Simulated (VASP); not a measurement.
# Mg5NiS6 in VASP: a series of runs

The runs below take Mg5NiS6 through single point, with PBE.

All numbers are computed with VASP 6.6.1; they aren't measurements. Logs are shortened: lines on timing, memory, paths and dates and some standing lists are left out, and cuts for length are marked.

### 1 The cell of the first run

Symmetry: P4/mmm, No. 123, tetragonal system. Conventional cell: a = 3.657 Å, b = 3.657 Å, c = 15.349 Å, α = 90.00°, β = 90.00°, γ = 90.00°. Mg (site symmetry 4mm) has 6 S at 2.45 to 2.60 Å within 3.2 Å. Mg (site symmetry 4mm) has 6 S at 2.59 to 2.68 Å within 3.4 Å. Mg (site symmetry 4/mmm) has 6 S at 2.59 to 2.63 Å within 3.4 Å. Ni (site symmetry 4/mmm) has 6 S at 2.35 to 2.59 Å within 3.1 Å. S (site symmetry 4mm) has 6 Mg at 2.59 to 2.63 Å within 3.4 Å. Within 3.4 Å of S (site symmetry 4/mmm) lie 6 Mg at 2.59 to 2.65 Å. S (site symmetry 4mm) has 1 Ni at 2.35 Å and 5 Mg at 2.59 to 2.68 Å within 3.1 Å. Within 3.2 Å of S (site symmetry 4/mmm) lie 2 Mg at 2.45 Å and 4 Ni at 2.59 Å.

### 2 Single point, PBE

INCAR

```
SYSTEM = Mg5NiS6
  ALGO = Normal
  EDIFF = 1E-7
  ENCUT = 520
  GGA = PE
  ISIF = 2
  ISMEAR = 0
  LASPH = .True.
  LCHARG = .False.
  LREAL = .False.
  LWAVE = .False.
  NBANDS = 40
  NELM = 60
  PREC = Accurate
  SIGMA = 0.1
```

KPOINTS

```
k-points
0
Gamma
  6 6 1
  0 0 0
```

POSCAR

```
Mg5NiS6
1.0
    3.6573029000      0.0000000000      0.0000000000
    0.0000000000      3.6573029000      0.0000000000
    0.0000000000      0.0000000000     15.3485626000
Mg Ni S
5 1 6
Direct
    0.0000000000      0.0000000000      0.6593200000
    0.5000000000      0.5000000000      0.8276610000
    0.0000000000      0.0000000000      0.0000000000
    0.5000000000      0.5000000000      0.1723390000
    0.0000000000      0.0000000000      0.3406800000
    0.5000000000      0.5000000000      0.5000000000
    0.0000000000      0.0000000000      0.8289310000
    0.5000000000      0.5000000000      0.0000000000
    0.0000000000      0.0000000000      0.1710690000
    0.5000000000      0.5000000000      0.3466370000
    0.0000000000      0.0000000000      0.5000000000
    0.5000000000      0.5000000000      0.6533630000
```

Potentials or basis: VASP PAW PBE potentials, release 64 (Mg, Ni, S).

The run is started by

```sh
$ cat potpaw_PBE.64/Mg/POTCAR potpaw_PBE.64/Ni/POTCAR potpaw_PBE.64/S/POTCAR > POTCAR
$ mpirun -np 1 vasp_std > vasp.out
```

OUTCAR:

```text
SYSTEM = Mg5NiS6
   EDIFF = 1E-7
   ENCUT = 520
   GGA = PE
   ISIF = 2
   ISMEAR = 0
   LASPH = .True.
   LREAL = .False.
   NELM = 60
   PREC = Accurate

 ion  position               nearest neighbor table
   1  0.000  0.000  0.659-  11 2.45  12 2.59  12 2.59  12 2.59  12 2.59   7 2.60   2 3.66   2 3.66
                             2 3.66   2 3.66
   2  0.500  0.500  0.828-   7 2.59   7 2.59   7 2.59   7 2.59   8 2.65  12 2.68   1 3.66   1 3.66
                             1 3.66   1 3.66
   3  0.000  0.000  0.000-   8 2.59   8 2.59   8 2.59   8 2.59   9 2.63   7 2.63
   4  0.500  0.500  0.172-   9 2.59   9 2.59   9 2.59   9 2.59   8 2.65  10 2.68   5 3.66   5 3.66
                             5 3.66   5 3.66
   5  0.000  0.000  0.341-  11 2.45  10 2.59  10 2.59  10 2.59  10 2.59   9 2.60   4 3.66   4 3.66
                             4 3.66   4 3.66
   6  0.500  0.500  0.500-  10 2.35  12 2.35  11 2.59  11 2.59  11 2.59  11 2.59
   7  0.000  0.000  0.829-   2 2.59   2 2.59   2 2.59   2 2.59   1 2.60   3 2.63
   8  0.500  0.500  0.000-   3 2.59   3 2.59   3 2.59   3 2.59   4 2.65   2 2.65
   9  0.000  0.000  0.171-   4 2.59   4 2.59   4 2.59   4 2.59   5 2.60   3 2.63
  10  0.500  0.500  0.347-   6 2.35   5 2.59   5 2.59   5 2.59   5 2.59   4 2.68
  11  0.000  0.000  0.500-   1 2.45   5 2.45   6 2.59   6 2.59   6 2.59   6 2.59
  12  0.500  0.500  0.653-   6 2.35   1 2.59   1 2.59   1 2.59   1 2.59   2 2.68

  LATTYP: Found a simple tetragonal cell.
 ALAT       =     3.6573029000
 C/A-ratio  =     4.1966889316

  Lattice vectors:

 A1 = (   3.6573029000,   0.0000000000,   0.0000000000)
 A2 = (   0.0000000000,   3.6573029000,   0.0000000000)
 A3 = (   0.0000000000,   0.0000000000,  15.3485626000)

Analysis of symmetry for initial positions (statically):
=====================================================================
 Subroutine PRICEL returns:
 Original cell was already a primitive cell.

 Routine SETGRP: Setting up the symmetry group for a
 simple tetragonal supercell.

 Subroutine GETGRP returns: Found 16 space group operations
 (whereof 16 operations were pure point group operations)
 out of a pool of 16 trial point group operations.

The static configuration has the point symmetry D_4h.

Analysis of symmetry for dynamics (positions and initial velocities):
=====================================================================
 Subroutine PRICEL returns:
 Original cell was already a primitive cell.

 Routine SETGRP: Setting up the symmetry group for a
 simple tetragonal supercell.

 Subroutine GETGRP returns: Found 16 space group operations
 (whereof 16 operations were pure point group operations)
 out of a pool of 16 trial point group operations.

The dynamic configuration has the point symmetry D_4h.

 Subroutine INISYM returns: Found 16 space group operations
 (whereof 16 operations are pure point group operations),
 and found     1 'primitive' translations

----------------------------------------------------------------------------------------

                                     Primitive cell

  volume of cell :     205.3003

  direct lattice vectors                    reciprocal lattice vectors
     3.657302900  0.000000000  0.000000000     0.273425534  0.000000000  0.000000000
     0.000000000  3.657302900  0.000000000     0.000000000  0.273425534  0.000000000
     0.000000000  0.000000000 15.348562600     0.000000000  0.000000000  0.065152681

  length of vectors
     3.657302900  3.657302900 15.348562600     0.273425534  0.273425534  0.065152681

  position of ions in fractional coordinates (direct lattice)
     0.000000000  0.000000000  0.659320000
     0.500000000  0.500000000  0.827661000
     0.000000000  0.000000000  0.000000000
     0.500000000  0.500000000  0.172339000
     0.000000000  0.000000000  0.340680000
     0.500000000  0.500000000  0.500000000
     0.000000000  0.000000000  0.828931000
     0.500000000  0.500000000  0.000000000
     0.000000000  0.000000000  0.171069000
     0.500000000  0.500000000  0.346637000
     0.000000000  0.000000000  0.500000000
     0.500000000  0.500000000  0.653363000

  ion indices of the primitive-cell ions
   primitive index   ion index
                 1           1
                 2           2
                 3           3
                 4           4
                 5           5
                 6           6
                 7           7
                 8           8
                 9           9
                10          10
                11          11
                12          12

----------------------------------------------------------------------------------------

 KPOINTS: k-points

Automatic generation of k-mesh.
 Grid dimensions read from file:
 generate k-points for:    6    6    1

 Generating k-lattice:

  Cartesian coordinates                     Fractional coordinates (reciprocal lattice)
     0.045570922  0.000000000  0.000000000     0.166666667  0.000000000  0.000000000
     0.000000000  0.045570922  0.000000000     0.000000000  0.166666667  0.000000000
     0.000000000  0.000000000  0.065152681     0.000000000  0.000000000  1.000000000

  Length of vectors
     0.045570922  0.045570922  0.065152681

  Shift w.r.t. Gamma in fractional coordinates (k-lattice)
     0.000000000  0.000000000  0.000000000

 Subroutine IBZKPT returns following result:
 ===========================================

 Found     10 irreducible k-points:

 Following reciprocal coordinates:
            Coordinates               Weight
  0.000000  0.000000  0.000000      1.000000
  0.166667  0.000000  0.000000      4.000000
  0.333333  0.000000  0.000000      4.000000
  0.500000  0.000000  0.000000      2.000000
  0.166667  0.166667  0.000000      4.000000
  0.333333  0.166667  0.000000      8.000000
  0.500000  0.166667  0.000000      4.000000
  0.333333  0.333333  0.000000      4.000000
  0.500000  0.333333  0.000000      4.000000
  0.500000  0.500000  0.000000      1.000000
   k-points           NKPTS =     10   k-points in BZ     NKDIM =     10   number of bands    NBANDS=     40
   number of dos      NEDOS =    301   number of ions     NIONS =     12
   total plane-waves  NPLWV =  94080
   dimension x,y,z NGX =    28 NGY =   28 NGZ =  120
   dimension x,y,z NGXF=    56 NGYF=   56 NGZF=  240
   ions per type =               5   1   6
   NGX,Y,Z   is equivalent  to a cutoff of  12.73, 12.73, 13.00 a.u.
   NGXF,Y,Z  is equivalent  to a cutoff of  25.46, 25.46, 26.00 a.u.
 SYSTEM =  Mg5NiS6
   PREC   = accura    normal or accurate (medium, high low for compatibility)
   ISTART =      0    job   : 0-new  1-cont  2-samecut
   ICHARG =      2    charge: 1-file 2-atom 10-const
   ISPIN  =      1    spin polarized calculation?
   LNONCOLLINEAR =      F non collinear calculations
   LSORBIT =      F    spin-orbit coupling
   LASPH  =      T    aspherical Exc in radial PAW
   ENCUT  =  520.0 eV  38.22 Ry    6.18 a.u.   6.80  6.80 28.54*2*pi/ulx,y,z
   NELM   =     60;   NELMIN=  2; NELMDL= -5     # of ELM steps
   EDIFF  = 0.1E-06   stopping-criterion for ELM
   LREAL  =      F    real-space projection
   EDIFFG = 0.1E-05   stopping-criterion for IOM
   NSW    =      0    number of steps for IOM
   IBRION =     -1    ionic relax: 0-MD 1-quasi-New 2-CG
   NFREE  =      0    steps in history (QN), initial steepest desc. (CG)
   ISIF   =      2    stress and relaxation
   ISYM   =      2    0-nonsym 1-usesym 2-fastsym
   POTIM  = 0.5000    time-step for ionic-motion
   TEBEG  =    0.0;   TEEND  =   0.0 temperature during run
   PSTRESS=    0.0 pullay stress
   NELECT =      56.0000    total number of electrons
   NUPDOWN=      -1.0000    fix difference up-down
   EMIN   =  10.00;   EMAX   =-10.00  energy-range for DOS
   EFERMI =   0.00;   METHOD = LEGACY
   ISMEAR =     0;   SIGMA  =   0.10  broadening in eV -4-tet -1-fermi 0-gaus
   EFERMI_NEDOS =   21; number of points for ismear=-14 and -15
   IALGO  =     38    algorithm
   IMIX   =      4    mixing-type and parameters
     AMIX     =   0.40;   BMIX     =  1.00
     AMIX_MAG =   1.60;   BMIX_MAG =  1.00
  volume/ion in A,a.u.               =      17.11       115.45
  Fermi-wavevector in a.u.,A,eV,Ry     =   1.061714  2.006349 15.336993  1.127237
  Thomas-Fermi vector in A             =   2.197140
   LORBIT       =      0    0 simple, 1 ext, 2 COOP (PROOUT), +10 PAW based schemes
   GGA     = PE    functional components
   LHFCALC =     F    Hartree Fock is set to
   AEXX    =    0.0000 exact exchange contribution
   IVDW    =     0    specifies the selected vdW correction
   LEPSILON=     F    determine dielectric tensor
   LRPA    =     F    only Hartree local field effects (RPA)
 non-spin polarized calculation
 Gauss-broadening in eV      SIGMA  =   0.10
  energy-cutoff  :      520.00
  volume of cell :      205.30
 maximum number of plane-waves:      5588
 NGX is ok and might be reduce to    28
   NGX = 13   NGY = 13   NGZ = 57

 number of electron      56.0000011 magnetization

 Free energy of the ion-electron system (eV)
  ---------------------------------------------------
  ext. energy  EPLUGINS =         0.00000000
  ---------------------------------------------------
  free energy    TOTEN  =       -51.97786775 eV

  energy without entropy =      -51.96806828  energy(sigma->0) =      -51.97296801

 E-fermi :   5.5287     XC(G=0):  -9.9347

 val. band max:        5.4770149094   @ k =   0.1667   0.0000   0.0000
 cond. band min:       5.5815737983   @ k =   0.3333   0.3333   0.0000
 fundamental gap:      0.1045588888
 Fermi energy:         5.5286518356

 k-point     1 :       0.0000    0.0000    0.0000
  band No.  band energies     occupation
      1      -8.7823      2.00000
      2      -8.4166      2.00000
      3      -8.3978      2.00000
      4      -7.6035      2.00000
      5      -7.5265      2.00000
      6      -6.8657      2.00000
[... 32 lines left out ...]
     39      10.5577      0.00000
[... 386 lines left out ...]
     39      10.2047      0.00000
     40      11.2439      0.00000

------------------------ aborting loop because EDIFF is reached ----------------------------------------

  FORCE on cell =-STRESS in cart. coord.  units (eV):
  Direction    XX          YY          ZZ          XY          YZ          ZX
  --------------------------------------------------------------------------------------
  -------------------------------------------------------------------------------------
  Total       -0.3251042     -0.3251042     -0.1483312      0.0000000     -0.0000000      0.0000000
  in kB       -2.5371351     -2.5371351     -1.1575866      0.0000000     -0.0000000      0.0000000
  external PRESSURE =      -2.0772856 kB  Pullay stress =       0.0000000 kB

 VOLUME and BASIS-vectors are now :
 -----------------------------------------------------------------------------
  energy-cutoff  :      520.00
  volume of cell :      205.30
      direct lattice vectors                 reciprocal lattice vectors
     3.657302900  0.000000000  0.000000000     0.273425534  0.000000000  0.000000000
     0.000000000  3.657302900  0.000000000     0.000000000  0.273425534  0.000000000
     0.000000000  0.000000000 15.348562600     0.000000000  0.000000000  0.065152681

 POSITION                                       TOTAL-FORCE (eV/Angst)
 -----------------------------------------------------------------------------------
      0.00000      0.00000     10.11961         0.000000     -0.000000      0.018803
      1.82865      1.82865     12.70341         0.000000     -0.000000      0.003713
      0.00000      0.00000      0.00000         0.000000     -0.000000      0.000000
      1.82865      1.82865      2.64516         0.000000      0.000000     -0.003713
      0.00000      0.00000      5.22895         0.000000      0.000000     -0.018803
      1.82865      1.82865      7.67428         0.000000     -0.000000      0.000000
      0.00000      0.00000     12.72290         0.000000     -0.000000     -0.002477
      1.82865      1.82865      0.00000         0.000000     -0.000000      0.000000
      0.00000      0.00000      2.62566         0.000000     -0.000000      0.002477
      1.82865      1.82865      5.32038        -0.000000     -0.000000     -0.039239
      0.00000      0.00000      7.67428         0.000000     -0.000000      0.000000
      1.82865      1.82865     10.02818         0.000000      0.000000      0.039239
 -----------------------------------------------------------------------------------
    total drift:                                0.000000      0.000000      0.000000

  FREE ENERGIE OF THE ION-ELECTRON SYSTEM (eV)
  ---------------------------------------------------
  free  energy   TOTEN  =       -51.9778677466 eV

  energy  without entropy=      -51.9680682769  energy(sigma->0) =      -51.97296801
```

It took 4.3 min on 1 thread of Oxide Virtual Turin-like, shared host; peak memory 0.29 GiB.

What came out:

```
Free energy            : -51.9779 eV
Pressure               : -0.2 GPa
Largest force          : 0.039 eV/Å
Band gap on the k mesh : zero (bands 28 and 29 overlap by 1.36 eV)
```

Forces in eV/Å, atoms in the order of the input:
```
Mg   0.000  0.000  0.019
Mg   0.000  0.000  0.004
Mg   0.000  0.000  0.000
Mg   0.000  0.000 -0.004
Mg   0.000  0.000 -0.019
Ni   0.000  0.000  0.000
S    0.000  0.000 -0.002
S    0.000  0.000  0.000
S    0.000  0.000  0.002
S    0.000  0.000 -0.039
S    0.000  0.000  0.000
S    0.000  0.000  0.039
```

Levels at points of the mesh, in eV from the Fermi level:
| k point | band 26 | band 27 | band 28 | band 29 | band 30 | band 31 |
| --- | --- | --- | --- | --- | --- | --- |
| (0.00, 0.00, 0.00) | -1.19 | -0.93 | -0.93 | -0.76 | 1.28 | 2.31 |
| (0.50, 0.00, 0.00) | -0.99 | -0.88 | 0.41 | 0.97 | 3.34 | 3.41 |
| (0.50, 0.50, 0.00) | -1.38 | -1.08 | -1.01 | -0.95 | 1.16 | 1.42 |

Caveat: the k points lie up to 0.41 Å⁻¹ apart, too coarse for converged energies and pressures of a metal; the run has no spin polarisation. Spin polarisation is off, so any magnetic state and its effect on volume and gap are missing.

(Continued in part 2 of 3.)
